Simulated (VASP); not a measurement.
Al3GaN4, 8 atoms in the cell. The structure is tetragonal, space group P-4m2 (No. 115). The conventional cell has a = 3.176 Å, b = 3.176 Å, c = 8.961 Å, α = 90.00°, β = 90.00°, γ = 90.00°. Al (site symmetry 2mm) has 4 N at 1.93 Å within 2.6 Å. Al (site symmetry -4m2) has 4 N at 1.93 Å within 2.6 Å. Within 2.6 Å of N (site symmetry 2mm) lie 4 Al at 1.93 Å. N (site symmetry 2mm) has 2 Al at 1.93 Å and 2 Ga at 1.98 Å within 2.6 Å. Ga (site symmetry -4m2) has 4 N at 1.98 Å within 2.6 Å. 

* Program: VASP 6.6.1
* Task: single point
* Functional: r2SCAN
* Potentials or basis: VASP PAW PBE potentials, release 64 (Al, N, Ga_d)
* Cutoff: 520 eV
* k mesh: 6 × 6 × 4
* Occupations: gaussian, width 0.01 eV
* Spin: no spin polarisation
* Dipole correction: no
* Further INCAR settings: ALGO = Normal; EDIFF = 1e-06; NBANDS = 31

Potentials or basis: VASP PAW PBE potentials, release 64 (Al, N, Ga_d).

Command:

```bash
$ cat potpaw_PBE.64/Al/POTCAR potpaw_PBE.64/N/POTCAR potpaw_PBE.64/Ga_d/POTCAR > POTCAR
$ cp INCAR.step1 INCAR
$ mpirun -np 1 vasp_std > vasp.out
$ cp INCAR.step2 INCAR
$ mpirun -np 1 vasp_std > vasp.out
```

Hardware: 1 thread of Intel(R) Xeon(R) 6975P-C (Granite Rapids), on a shared host.

How long does it take, and how much memory?

Wall time 110 s on 1 thread of Intel(R) Xeon(R) 6975P-C (Granite Rapids), on a shared host, peak memory 0.24 GiB. Counts: k points 30.
